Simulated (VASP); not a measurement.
# AlInAs2 (P-4m2) in VASP: G0W0 quasiparticle levels with LDA

Aim: the G0W0 quasiparticle levels of AlInAs2 with LDA.

All numbers are computed with VASP 6.6.1; they aren't measurements. Logs are shortened: lines on timing, memory, paths and dates and some standing lists are left out, and cuts for length are marked.

### 1 The cell of the first run

Symmetry: P-4m2, No. 115, tetragonal system. The conventional cell has a = 4.161 Å, b = 4.161 Å, c = 5.889 Å, α = 90.00°, β = 90.00°, γ = 90.00°. Al (site symmetry -4m2) has 4 As at 2.48 Å within 3.3 Å. As (site symmetry 2mm) has 2 Al at 2.48 Å and 2 In at 2.62 Å within 3.3 Å. In (site symmetry -4m2) has 4 As at 2.62 Å within 3.5 Å.

### 2 G0W0 quasiparticle levels, LDA

Input file POSCAR:

```
AlInAs2
1.0
    4.1607941820      0.0000000000      0.0000000000
    0.0000000000      4.1607941820      0.0000000000
    0.0000000000      0.0000000000      5.8893366359
Al As In
1 2 1
Direct
    0.0000000000      0.0000000000      0.0000000000
    0.0000000000      0.5000000000      0.2285316919
    0.5000000000      0.0000000000      0.7714683081
    0.5000000000      0.5000000000      0.5000000000
```

Input file INCAR.step1:

```
ALGO = Normal
EDIFF = 1E-8
ENCUT = 500
GGA = CA
ISMEAR = 0
LASPH = T
LCHARG = F
LREAL = F
LWAVE = T
NELM = 60
PREC = Accurate
SIGMA = 0.01
```

Input file INCAR.step2:

```
ALGO = Exact
EDIFF = 1E-8
ENCUT = 500
GGA = CA
ISMEAR = 0
ISTART = 1
LASPH = T
LCHARG = F
LOPTICS = T
LREAL = F
LWAVE = T
NBANDS = 396
NELM = 1
PREC = Accurate
SIGMA = 0.01
```

Input file INCAR.step3:

```
ALGO = EVGW0
EDIFF = 1E-8
ENCUT = 500
ENCUTGW = 140.0
GGA = CA
ISMEAR = 0
ISTART = 1
LASPH = T
LCHARG = F
LREAL = F
LWAVE = F
NBANDS = 396
NBANDSGW = 21
NELMGW = 1
NOMEGA = 96
OMEGAMAX = 20
PREC = Accurate
PRECFOCK = Fast
SIGMA = 0.01
```

Input file KPOINTS:

```
k-points
0
Gamma
  4 4 2
```

Potentials or basis: VASP PAW LDA potentials, release 64 (Al_GW, As_GW, In_d_GW).

The run is started by

```
$ cat potpaw_LDA.64/Al_GW/POTCAR potpaw_LDA.64/As_GW/POTCAR potpaw_LDA.64/In_d_GW/POTCAR > POTCAR
$ cp INCAR.step1 INCAR
$ mpirun -np 1 vasp_std > vasp.out
$ cp INCAR.step2 INCAR
$ mpirun -np 1 vasp_std > vasp.out
$ cp INCAR.step3 INCAR
$ mpirun -np 1 vasp_std > vasp.out
```

OUTCAR:

```text
EDIFF = 1E-8
   ENCUT = 500
   ENCUTGW = 140.0
   GGA = CA
   ISMEAR = 0
   ISTART = 1
   LASPH = T
   LREAL = F
   NELMGW = 1
   PREC = Accurate
   PRECFOCK = Fast

 ion  position               nearest neighbor table
   1  0.000  0.000  0.000-   2 2.48   3 2.48   2 2.48   3 2.48
   2  0.000  0.500  0.229-   1 2.48   1 2.48   4 2.62   4 2.62
   3  0.500  0.000  0.771-   1 2.48   1 2.48   4 2.62   4 2.62
   4  0.500  0.500  0.500-   2 2.62   3 2.62   3 2.62   2 2.62

  LATTYP: Found a simple tetragonal cell.
 ALAT       =     4.1607941820
 C/A-ratio  =     1.4154357025

  Lattice vectors:

 A1 = (   4.1607941820,   0.0000000000,   0.0000000000)
 A2 = (   0.0000000000,   4.1607941820,   0.0000000000)
 A3 = (   0.0000000000,   0.0000000000,   5.8893366359)

Analysis of symmetry for initial positions (statically):
=====================================================================
 Subroutine PRICEL returns:
 Original cell was already a primitive cell.

 Routine SETGRP: Setting up the symmetry group for a
 simple tetragonal supercell.

 Subroutine GETGRP returns: Found  8 space group operations
 (whereof  8 operations were pure point group operations)
 out of a pool of 16 trial point group operations.

The static configuration has the point symmetry D_2d.

Analysis of symmetry for dynamics (positions and initial velocities):
=====================================================================
 Subroutine PRICEL returns:
 Original cell was already a primitive cell.

 Routine SETGRP: Setting up the symmetry group for a
 simple tetragonal supercell.

 Subroutine GETGRP returns: Found  8 space group operations
 (whereof  8 operations were pure point group operations)
 out of a pool of 16 trial point group operations.

The dynamic configuration has the point symmetry D_2d.

 Subroutine INISYM returns: Found  8 space group operations
 (whereof  8 operations are pure point group operations),
 and found     1 'primitive' translations

----------------------------------------------------------------------------------------

                                     Primitive cell

  volume of cell :     101.9574

  direct lattice vectors                    reciprocal lattice vectors
     4.160794182  0.000000000  0.000000000     0.240338733  0.000000000  0.000000000
     0.000000000  4.160794182  0.000000000     0.000000000  0.240338733  0.000000000
     0.000000000  0.000000000  5.889336636     0.000000000  0.000000000  0.169798411

  length of vectors
     4.160794182  4.160794182  5.889336636     0.240338733  0.240338733  0.169798411

  position of ions in fractional coordinates (direct lattice)
     0.000000000  0.000000000  0.000000000
     0.000000000  0.500000000  0.228531692
     0.500000000  0.000000000  0.771468308
     0.500000000  0.500000000  0.500000000

  ion indices of the primitive-cell ions
   primitive index   ion index
                 1           1
                 2           2
                 3           3
                 4           4

----------------------------------------------------------------------------------------

 KPOINTS: k-points

Automatic generation of k-mesh.
 Grid dimensions read from file:
 generate k-points for:    4    4    2

 Generating k-lattice:

  Cartesian coordinates                     Fractional coordinates (reciprocal lattice)
     0.060084683  0.000000000  0.000000000     0.250000000  0.000000000  0.000000000
     0.000000000  0.060084683  0.000000000     0.000000000  0.250000000  0.000000000
     0.000000000  0.000000000  0.084899205     0.000000000  0.000000000  0.500000000

  Length of vectors
     0.060084683  0.060084683  0.084899205

  Shift w.r.t. Gamma in fractional coordinates (k-lattice)
     0.000000000  0.000000000  0.000000000

 Subroutine IBZKPT returns following result:
 ===========================================

 Found     12 irreducible k-points:

 Following reciprocal coordinates:
            Coordinates               Weight
  0.000000  0.000000  0.000000      1.000000
  0.250000  0.000000  0.000000      4.000000
  0.500000  0.000000  0.000000      2.000000
  0.250000  0.250000  0.000000      4.000000
  0.500000  0.250000  0.000000      4.000000
  0.500000  0.500000  0.000000      1.000000
  0.000000  0.000000  0.500000      1.000000
  0.250000  0.000000  0.500000      4.000000
  0.500000  0.000000  0.500000      2.000000
  0.250000  0.250000  0.500000      4.000000
  0.500000  0.250000  0.500000      4.000000
  0.500000  0.500000  0.500000      1.000000
   k-points           NKPTS =     12   k-points in BZ     NKDIM =     32   number of bands    NBANDS=    396
   number of dos      NEDOS =    301   number of ions     NIONS =      4
   total plane-waves  NPLWV =  43200
   dimension x,y,z NGX =    30 NGY =   30 NGZ =   48
   dimension x,y,z NGXF=    60 NGYF=   60 NGZF=   96
   ions per type =               1   2   1
   NGX,Y,Z   is equivalent  to a cutoff of  11.99, 11.99, 13.55 a.u.
   NGXF,Y,Z  is equivalent  to a cutoff of  23.97, 23.97, 27.10 a.u.
 SYSTEM =  unknown system
   PREC   = accura    normal or accurate (medium, high low for compatibility)
   ISTART =      1    job   : 0-new  1-cont  2-samecut
   ICHARG =      0    charge: 1-file 2-atom 10-const
   ISPIN  =      1    spin polarized calculation?
   LNONCOLLINEAR =      F non collinear calculations
   LSORBIT =      F    spin-orbit coupling
   LASPH  =      T    aspherical Exc in radial PAW
   ENCUT  =  500.0 eV  36.75 Ry    6.06 a.u.   7.59  7.59 10.74*2*pi/ulx,y,z
   NELM   =     60;   NELMIN=  2; NELMDL=  0     # of ELM steps
   EDIFF  = 0.1E-07   stopping-criterion for ELM
   LREAL  =      F    real-space projection
   EDIFFG = 0.1E-06   stopping-criterion for IOM
   NSW    =      0    number of steps for IOM
   IBRION =     -1    ionic relax: 0-MD 1-quasi-New 2-CG
   NFREE  =      0    steps in history (QN), initial steepest desc. (CG)
   ISIF   =      0    stress and relaxation
   ISYM   =      3    0-nonsym 1-usesym 2-fastsym
   POTIM  = 0.5000    time-step for ionic-motion
   TEBEG  =    0.0;   TEEND  =   0.0 temperature during run
   PSTRESS=    0.0 pullay stress
   NELECT =      26.0000    total number of electrons
   NUPDOWN=      -1.0000    fix difference up-down
   EMIN   =  10.00;   EMAX   =-10.00  energy-range for DOS
   EFERMI =   0.00;   METHOD = LEGACY
   ISMEAR =     0;   SIGMA  =   0.01  broadening in eV -4-tet -1-fermi 0-gaus
   EFERMI_NEDOS =   21; number of points for ismear=-14 and -15
   IALGO  =     38    algorithm
   IMIX   =      4    mixing-type and parameters
     AMIX     =   0.40;   BMIX     =  1.00
     AMIX_MAG =   1.60;   BMIX_MAG =  1.00
  volume/ion in A,a.u.               =      25.49       172.01
  Fermi-wavevector in a.u.,A,eV,Ry     =   1.038149  1.961817 14.663723  1.077753
  Thomas-Fermi vector in A             =   2.172620
   LORBIT       =      0    0 simple, 1 ext, 2 COOP (PROOUT), +10 PAW based schemes
   GGA     = CA    functional components
   LHFCALC =     T    Hartree Fock is set to
   PRECFOCK=fast      Normal, Fast or Accurate (Low or Medium for compatibility)
   ENCUT4O =  -1.0   cutoff for four orbital integrals eV
   NKREDX  =     1    reduce k-point grid by
   NKREDY  =     1    reduce k-point grid by
   NKREDZ  =     1    reduce k-point grid by
   AEXX    =    1.0000 exact exchange contribution
   HFSCREEN=    0.0000 screening length (either q_TF or 0.3 A-1)
   HFSCREENC=   0.0000 screening length for correlation (either q_TF or 0.3 A-1)
   ENCUTFOCK=  -1.0 apply spherical cutoff to Coloumb kernel
   IVDW    =     0    specifies the selected vdW correction
   LEPSILON=     F    determine dielectric tensor
   LRPA    =     F    only Hartree local field effects (RPA)
   LRPAFORCE           =     F    calculate RPA forces
   ENCUTGW             = 140.0    cutoff for response function in eV
   ENCUTGWSOFT         = 112.0    soft cutoff for Coulomb kernel in GW response function in eV
   ENCUTLF             =  -1.0    cutoff for local field effects
   NELMGW              =     1    number of iterations in solving QP/BSE equation
   NELMHF              =     1    number of iterations in the inner HF iteration
   NKREDLFX            =     1    NKREDLFY  =   1   NKREDLFZ  =   1
 non-spin polarized calculation
 Gauss-broadening in eV      SIGMA  =   0.01
  energy-cutoff  :      500.00
  volume of cell :      101.96
 maximum number of plane-waves:      2616
  NGX = 18; NGY = 18; NGZ = 28
   NGX = 15   NGY = 15   NGZ = 21
 maximum number of plane-waves:       400
 NGX is ok and might be reduce to    18

 QP shifts <psi_nk| G(iteration)W_0 |psi_nk>: iteration 1
 for sc-GW calculations column KS-energies equals QP-energies in previous step
 and V_xc(KS)=  KS-energies - (<T + V_ion + V_H > + <T+V_H+V_ion>^1  + <V_x>^1)

 k-point   1 :       0.0000    0.0000    0.0000
  band No.  KS-energies  QP-energies   sigma(KS)   V_xc(KS)     V^pw_x(r,r')   Z            occupation Imag(sigma)

      1     -11.0150     -12.8517     -19.1670     -16.4457     -25.0835       0.6749       2.0000       0.2484
      2     -10.8789     -12.8061     -19.4831     -16.6616     -25.3372       0.6830       2.0000       0.2355
      3     -10.8789     -12.8061     -19.4831     -16.6616     -25.3372       0.6830       2.0000       0.2355
      4     -10.8155     -12.7417     -19.4737     -16.6364     -25.2639       0.6789       2.0000       0.1871
      5     -10.7863     -12.7323     -19.5495     -16.6966     -25.3250       0.6821       2.0000       0.1775
      6      -8.5600      -8.6834     -11.4824     -11.2783     -17.7915       0.6043       2.0000       0.9183
[... 13 lines left out ...]
     20      11.0748      11.2233      -7.9202      -8.1218      -2.5491       0.7366       0.0000      -0.2375
     21      12.1900      12.2807      -9.1017      -9.2272      -3.6984       0.7222       0.0000      -0.2772

 k-point   2 :       0.2500    0.0000    0.0000
  band No.  KS-energies  QP-energies   sigma(KS)   V_xc(KS)     V^pw_x(r,r')   Z            occupation Imag(sigma)

      1     -10.9977     -12.8332     -19.1702     -16.4570     -25.0957       0.6765       2.0000       0.2529
      2     -10.9166     -12.8089     -19.3605     -16.5789     -25.2366       0.6803       2.0000       0.2383
      3     -10.8772     -12.8081     -19.4867     -16.6644     -25.3404       0.6842       2.0000       0.2353
      4     -10.8063     -12.7342     -19.4856     -16.6492     -25.2782       0.6797       2.0000       0.1874
      5     -10.7956     -12.7388     -19.5337     -16.6828     -25.3106       0.6816       2.0000       0.1792
      6      -8.1599      -8.3056     -11.6908     -11.4561     -17.8172       0.6208       2.0000       0.8900
[... 13 lines left out ...]
     20      10.3715      10.5101      -8.9231      -9.1153      -3.6816       0.7213       0.0000      -0.2152
     21      10.8330      11.1216      -9.5032      -9.9106      -3.8533       0.7084       0.0000      -0.2749

 k-point   3 :       0.5000    0.0000    0.0000
  band No.  KS-energies  QP-energies   sigma(KS)   V_xc(KS)     V^pw_x(r,r')   Z            occupation Imag(sigma)

      1     -10.9982     -12.8150     -19.1298     -16.4384     -25.0772       0.6750       2.0000       0.2597
      2     -10.9355     -12.8126     -19.3074     -16.5418     -25.1857       0.6787       2.0000       0.2366
      3     -10.8754     -12.8076     -19.4904     -16.6672     -25.3434       0.6844       2.0000       0.2347
      4     -10.8049     -12.7435     -19.5169     -16.6690     -25.2960       0.6807       2.0000       0.1803
      5     -10.7953     -12.7258     -19.4981     -16.6640     -25.2943       0.6812       2.0000       0.1880
      6      -7.2896      -7.4243     -12.1374     -11.9299     -17.8598       0.6490       2.0000       0.7764
[... 13 lines left out ...]
     20       9.0757       9.2747      -9.4476      -9.7216      -4.5550       0.7264       0.0000      -0.1493
     21       9.2573       9.4975      -9.2815      -9.6150      -4.3403       0.7205       0.0000      -0.1503
[... 179 lines left out ...]
      1     -10.9985     -12.8168     -19.1287     -16.4362     -25.0755       0.6753       2.0000       0.2620
      2     -10.9577     -12.8068     -19.2396     -16.5104     -25.1581       0.6775       2.0000       0.2525
      3     -10.8584     -12.7892     -19.5083     -16.6773     -25.3409       0.6820       2.0000       0.2204
      4     -10.8168     -12.7479     -19.4915     -16.6481     -25.2735       0.6791       2.0000       0.1819
      5     -10.7878     -12.7274     -19.5210     -16.6813     -25.3142       0.6830       2.0000       0.1871
      6      -6.9278      -7.0579     -12.3382     -12.1387     -17.9306       0.6523       2.0000       0.7383
[... 13 lines left out ...]
     20      10.2459      10.4573      -9.4707      -9.7675      -4.2344       0.7121       0.0000      -0.2095
     21      10.8270      11.1108     -10.0381     -10.4348      -4.5418       0.7156       0.0000      -0.2429

 k-point  12 :       0.5000    0.5000    0.5000
  band No.  KS-energies  QP-energies   sigma(KS)   V_xc(KS)     V^pw_x(r,r')   Z            occupation Imag(sigma)

      1     -10.9913     -12.8173     -19.1602     -16.4593     -25.1011       0.6761       2.0000       0.2570
      2     -10.9913     -12.8173     -19.1602     -16.4593     -25.1011       0.6761       2.0000       0.2570
      3     -10.8284     -12.7586     -19.5101     -16.6727     -25.3161       0.6803       2.0000       0.2009
      4     -10.8284     -12.7586     -19.5101     -16.6727     -25.3161       0.6803       2.0000       0.2009
      5     -10.7829     -12.7226     -19.5262     -16.6865     -25.3204       0.6831       2.0000       0.1869
      6      -6.5750      -6.6983     -12.5201     -12.3308     -17.9996       0.6515       2.0000       0.6986
[... 13 lines left out ...]
     20       9.0834       9.2035      -9.1515      -9.3151      -4.3476       0.7340       0.0000      -0.1325
     21       9.2965       9.3642      -8.3078      -8.3998      -3.6755       0.7370       0.0000      -0.1229
```

Wall time 25 min (1 thread of AMD EPYC 9R45 (Zen 5), shared host); peak memory 2 GiB.

What came out:

```
Quasiparticle gap                                   : 1.25 eV
Least direct quasiparticle gap                      : 1.25 eV
Band gap of the starting levels on the mesh         : 0.49 eV
Least direct gap of the starting levels on the mesh : 0.49 eV
```

Caveat: the k points lie up to 0.53 Å⁻¹ apart; bands, screening cutoff and mesh are small and nothing is extrapolated, so the quasiparticle values aren't converged; spin-orbit coupling is left out, which moves the levels of the heavy elements.
